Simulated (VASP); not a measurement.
# Na in VASP: single point with PBE

Aim: the single point of Na with PBE.

Program: VASP 6.6.1. These are calculated values, not measurements. Logs are shortened: lines on timing, memory, paths and dates and some standing lists are left out, and cuts for length are marked.

## 1. The cell of the first run

The cell holds a sublattice, 1 atom: a = 7.324 Å, b = 7.324 Å, c = 7.324 Å, α = 60.00°, β = 60.00°, γ = 60.00°.

## 2. Single point, PBE

INCAR

```
PREC = Accurate
ENCUT = 400
EDIFF = 1E-6
ISMEAR = 0
SIGMA = 0.1
LREAL = F
LASPH = T
NELM = 120
ALGO = Normal
ISIF = 2
LWAVE = F
LCHARG = T
GGA = PE
LELF = T
LVHAR = T
NBANDS = 10
GGA_COMPAT = F
```

KPOINTS

```
Automatic mesh
0
Gamma
  4 4 4
```

POSCAR

```
Na
1.0
    0.0000000000      5.1789040000      5.1789040000
    5.1789040000      0.0000000000      5.1789040000
    5.1789040000      5.1789040000      0.0000000000
Na
1
Direct
    0.5000000000      0.5000000000      0.5000000000
```

Potentials or basis: VASP PAW PBE potentials, release 64 (Na_pv).

Command:

```bash
cat potpaw_PBE.64/Na_pv/POTCAR > POTCAR
mpirun -np 1 vasp_std > vasp.out
```

OUTCAR:

```text
PREC = Accurate
   ENCUT = 400
   EDIFF = 1E-6
   ISMEAR = 0
   LREAL = F
   LASPH = T
   NELM = 120
   ISIF = 2
   GGA = PE

 ion  position               nearest neighbor table
   1  0.500  0.500  0.500-

  LATTYP: Found a face centered cubic cell.
 ALAT       =    10.3578080000

  Lattice vectors:

 A1 = (   0.0000000000,   5.1789040000,   5.1789040000)
 A2 = (   5.1789040000,   0.0000000000,   5.1789040000)
 A3 = (   5.1789040000,   5.1789040000,   0.0000000000)

Analysis of symmetry for initial positions (statically):
=====================================================================
 Subroutine PRICEL returns:
 Original cell was already a primitive cell.

 Routine SETGRP: Setting up the symmetry group for a
 face centered cubic supercell.

 Subroutine GETGRP returns: Found 48 space group operations
 (whereof 48 operations were pure point group operations)
 out of a pool of 48 trial point group operations.

The static configuration has the point symmetry O_h .

Analysis of symmetry for dynamics (positions and initial velocities):
=====================================================================
 Subroutine PRICEL returns:
 Original cell was already a primitive cell.

 Routine SETGRP: Setting up the symmetry group for a
 face centered cubic supercell.

 Subroutine GETGRP returns: Found 48 space group operations
 (whereof 48 operations were pure point group operations)
 out of a pool of 48 trial point group operations.

The dynamic configuration has the point symmetry O_h .

 Subroutine INISYM returns: Found 48 space group operations
 (whereof 48 operations are pure point group operations),
 and found     1 'primitive' translations

----------------------------------------------------------------------------------------

                                     Primitive cell

  volume of cell :     277.8073

  direct lattice vectors                    reciprocal lattice vectors
     0.000000000  5.178904000  5.178904000    -0.096545524  0.096545524  0.096545524
     5.178904000  0.000000000  5.178904000     0.096545524 -0.096545524  0.096545524
     5.178904000  5.178904000  0.000000000     0.096545524  0.096545524 -0.096545524

  length of vectors
     7.324076275  7.324076275  7.324076275     0.167221753  0.167221753  0.167221753

  position of ions in fractional coordinates (direct lattice)
     0.500000000  0.500000000  0.500000000

  ion indices of the primitive-cell ions
   primitive index   ion index
                 1           1

----------------------------------------------------------------------------------------

 KPOINTS: Automatic mesh

Automatic generation of k-mesh.
 Grid dimensions read from file:
 generate k-points for:    4    4    4

 Generating k-lattice:

  Cartesian coordinates                     Fractional coordinates (reciprocal lattice)
    -0.024136381  0.024136381  0.024136381     0.250000000  0.000000000  0.000000000
     0.024136381 -0.024136381  0.024136381     0.000000000  0.250000000  0.000000000
     0.024136381  0.024136381 -0.024136381     0.000000000  0.000000000  0.250000000

  Length of vectors
     0.041805438  0.041805438  0.041805438

  Shift w.r.t. Gamma in fractional coordinates (k-lattice)
     0.000000000  0.000000000  0.000000000

 Subroutine IBZKPT returns following result:
 ===========================================

 Found      8 irreducible k-points:

 Following reciprocal coordinates:
            Coordinates               Weight
  0.000000  0.000000  0.000000      1.000000
  0.250000  0.000000  0.000000      8.000000
  0.500000  0.000000  0.000000      4.000000
  0.250000  0.250000  0.000000      6.000000
  0.500000  0.250000  0.000000     24.000000
 -0.250000  0.250000  0.000000     12.000000
  0.500000  0.500000  0.000000      3.000000
 -0.250000  0.500000  0.250000      6.000000
   k-points           NKPTS =      8   k-points in BZ     NKDIM =      8   number of bands    NBANDS=     10
   number of dos      NEDOS =    301   number of ions     NIONS =      1
   total plane-waves  NPLWV = 110592
   dimension x,y,z NGX =    48 NGY =   48 NGZ =   48
   dimension x,y,z NGXF=    96 NGYF=   96 NGZF=   96
   ions per type =               1
   NGX,Y,Z   is equivalent  to a cutoff of  10.90, 10.90, 10.90 a.u.
   NGXF,Y,Z  is equivalent  to a cutoff of  21.79, 21.79, 21.79 a.u.
 SYSTEM =  unknown system
   PREC   = accura    normal or accurate (medium, high low for compatibility)
   ISTART =      0    job   : 0-new  1-cont  2-samecut
   ICHARG =      2    charge: 1-file 2-atom 10-const
   ISPIN  =      1    spin polarized calculation?
   LNONCOLLINEAR =      F non collinear calculations
   LSORBIT =      F    spin-orbit coupling
   LASPH  =      T    aspherical Exc in radial PAW
   ENCUT  =  400.0 eV  29.40 Ry    5.42 a.u.  11.94 11.94 11.94*2*pi/ulx,y,z
   NELM   =    120;   NELMIN=  2; NELMDL= -5     # of ELM steps
   EDIFF  = 0.1E-05   stopping-criterion for ELM
   LREAL  =      F    real-space projection
   EDIFFG = 0.1E-04   stopping-criterion for IOM
   NSW    =      0    number of steps for IOM
   IBRION =     -1    ionic relax: 0-MD 1-quasi-New 2-CG
   NFREE  =      0    steps in history (QN), initial steepest desc. (CG)
   ISIF   =      2    stress and relaxation
   ISYM   =      2    0-nonsym 1-usesym 2-fastsym
   POTIM  = 0.5000    time-step for ionic-motion
   TEBEG  =    0.0;   TEEND  =   0.0 temperature during run
   PSTRESS=    0.0 pullay stress
   NELECT =       7.0000    total number of electrons
   NUPDOWN=      -1.0000    fix difference up-down
   EMIN   =  10.00;   EMAX   =-10.00  energy-range for DOS
   EFERMI =   0.00;   METHOD = LEGACY
   ISMEAR =     0;   SIGMA  =   0.10  broadening in eV -4-tet -1-fermi 0-gaus
   EFERMI_NEDOS =   21; number of points for ismear=-14 and -15
   IALGO  =     38    algorithm
   IMIX   =      4    mixing-type and parameters
     AMIX     =   0.40;   BMIX     =  1.00
     AMIX_MAG =   1.60;   BMIX_MAG =  1.00
  volume/ion in A,a.u.               =     277.81      1874.74
  Fermi-wavevector in a.u.,A,eV,Ry     =   0.479947  0.906968  3.134086  0.230349
  Thomas-Fermi vector in A             =   1.477238
   LORBIT       =      0    0 simple, 1 ext, 2 COOP (PROOUT), +10 PAW based schemes
   GGA     = PE    functional components
   LHFCALC =     F    Hartree Fock is set to
   AEXX    =    0.0000 exact exchange contribution
   IVDW    =     0    specifies the selected vdW correction
   LEPSILON=     F    determine dielectric tensor
   LRPA    =     F    only Hartree local field effects (RPA)
 non-spin polarized calculation
 Gauss-broadening in eV      SIGMA  =   0.10
  energy-cutoff  :      400.00
  volume of cell :      277.81
 maximum number of plane-waves:      5092
   NGX = 23   NGY = 23   NGZ = 23

 number of electron       6.9999994 magnetization

 Free energy of the ion-electron system (eV)
  ---------------------------------------------------
  ext. energy  EPLUGINS =         0.00000000
  ---------------------------------------------------
  free energy    TOTEN  =        -0.18335582 eV

  energy without entropy =       -0.15771842  energy(sigma->0) =       -0.17053712

 E-fermi :  -2.1887     XC(G=0):  -2.7263

 val. band max:       -2.2051842683   @ k =   0.5000   0.0000   0.0000
 cond. band min:      -2.1295844161   @ k =   0.5000   0.2500   0.0000
 fundamental gap:      0.0755998522
 Fermi energy:        -2.1887320721

 k-point     1 :       0.0000    0.0000    0.0000
  band No.  band energies     occupation
      1     -28.3256      2.00000
      2     -28.3256      2.00000
      3     -28.3256      2.00000
      4      -2.7389      2.00000
      5       0.9663      0.00000
      6       0.9663      0.00000
      7       0.9663      0.00000
      8       1.2743      0.00000
      9       2.0892      0.00000
     10       2.0892      0.00000

 k-point     2 :       0.2500    0.0000    0.0000
  band No.  band energies     occupation
      1     -28.3256      2.00000
      2     -28.3256      2.00000
      3     -28.3256      2.00000
      4      -2.5359      2.00000
      5      -0.2470      0.00000
      6       0.8112      0.00000
      7       0.8112      0.00000
      8       1.3594      0.00000
      9       2.1801      0.00000
     10       2.1801      0.00000

 k-point     3 :       0.5000    0.0000    0.0000
  band No.  band energies     occupation
      1     -28.3258      2.00000
      2     -28.3257      2.00000
      3     -28.3257      2.00000
      4      -2.2052      1.18398
      5      -1.0210      0.00000
      6       0.7157      0.00000
      7       0.7157      0.00000
      8       1.1841      0.00000
      9       1.9058      0.00000
     10       1.9058      0.00000

 k-point     4 :       0.2500    0.2500    0.0000
  band No.  band energies     occupation
      1     -28.3257      2.00000
      2     -28.3256      2.00000
      3     -28.3256      2.00000
      4      -2.4672      1.99992
      5      -0.0981      0.00000
      6       0.4600      0.00000
      7       0.4600      0.00000
      8       1.2713      0.00000
      9       1.3786      0.00000
     10       2.8063      0.00000

 k-point     5 :       0.5000    0.2500    0.0000
  band No.  band energies     occupation
      1     -28.3257      2.00000
      2     -28.3257      2.00000
      3     -28.3256      2.00000
      4      -2.1296      0.40289
      5      -0.7479      0.00000
      6      -0.1254      0.00000
      7       0.3802      0.00000
      8       1.0813      0.00000
      9       2.0230      0.00000
     10       2.6252      0.00000

 k-point     6 :      -0.2500    0.2500    0.0000
  band No.  band energies     occupation
      1     -28.3257      2.00000
      2     -28.3256      2.00000
      3     -28.3256      2.00000
      4      -2.2519      1.62812
      5      -0.5717      0.00000
      6      -0.1978      0.00000
      7       0.6653      0.00000
      8       1.4375      0.00000
      9       2.3565      0.00000
     10       2.4142      0.00000

 k-point     7 :       0.5000    0.5000    0.0000
  band No.  band energies     occupation
      1     -28.3257      2.00000
      2     -28.3257      2.00000
      3     -28.3257      2.00000
      4      -2.0085      0.01082
      5      -0.8371      0.00000
      6       0.1759      0.00000
      7       0.1759      0.00000
      8       0.6798      0.00000
      9       0.9301      0.00000
     10       4.0897      0.00000

 k-point     8 :      -0.2500    0.5000    0.2500
  band No.  band energies     occupation
      1     -28.3257      2.00000
      2     -28.3257      2.00000
      3     -28.3257      2.00000
      4      -1.9865      0.00423
      5      -0.5147      0.00000
      6      -0.5147      0.00000
      7      -0.2218      0.00000
      8       1.7738      0.00000
      9       2.2558      0.00000
     10       2.2558      0.00000

------------------------ aborting loop because EDIFF is reached ----------------------------------------

  FORCE on cell =-STRESS in cart. coord.  units (eV):
  Direction    XX          YY          ZZ          XY          YZ          ZX
  --------------------------------------------------------------------------------------
  -------------------------------------------------------------------------------------
  Total       -0.3542478     -0.3542478     -0.3542478     -0.0000000      0.0000000     -0.0000000
  in kB       -2.0430272     -2.0430272     -2.0430272     -0.0000000      0.0000000     -0.0000000
  external PRESSURE =      -2.0430272 kB  Pullay stress =       0.0000000 kB

 VOLUME and BASIS-vectors are now :
 -----------------------------------------------------------------------------
  energy-cutoff  :      400.00
  volume of cell :      277.81
      direct lattice vectors                 reciprocal lattice vectors
     0.000000000  5.178904000  5.178904000    -0.096545524  0.096545524  0.096545524
     5.178904000  0.000000000  5.178904000     0.096545524 -0.096545524  0.096545524
     5.178904000  5.178904000  0.000000000     0.096545524  0.096545524 -0.096545524

 POSITION                                       TOTAL-FORCE (eV/Angst)
 -----------------------------------------------------------------------------------
      5.17890      5.17890      5.17890         0.000000     -0.000000      0.000000
 -----------------------------------------------------------------------------------
    total drift:                               -0.000000     -0.000000     -0.000000

  FREE ENERGIE OF THE ION-ELECTRON SYSTEM (eV)
  ---------------------------------------------------
  free  energy   TOTEN  =        -0.1833558220 eV

  energy  without entropy=       -0.1577184230  energy(sigma->0) =       -0.17053712
```

Run time: 41 s. Hardware: 1 thread of Intel Xeon 8259CL, shared host; peak memory 0.3 GiB.

What came out:

```yaml
Free_energy: -0.1834 eV
Pressure: -0.2 GPa
Band_gap_on_the_k_mesh: zero (an odd number of electrons rules out a gap without spin polarisation)
```

Levels at points of the mesh, in eV from the Fermi level:
| k point | band 2 | band 3 | band 4 | band 5 | band 6 | band 7 |
| --- | --- | --- | --- | --- | --- | --- |
| (0.00, 0.00, 0.00) | -26.14 | -26.14 | -0.55 | 3.16 | 3.16 | 3.16 |
| (0.50, 0.00, 0.00) | -26.14 | -26.14 | -0.02 | 1.17 | 2.90 | 2.90 |
| (0.50, 0.50, 0.00) | -26.14 | -26.14 | 0.18 | 1.35 | 2.36 | 2.36 |

The gap in the log of VASP goes by the Fermi energy; the results here count the filled bands.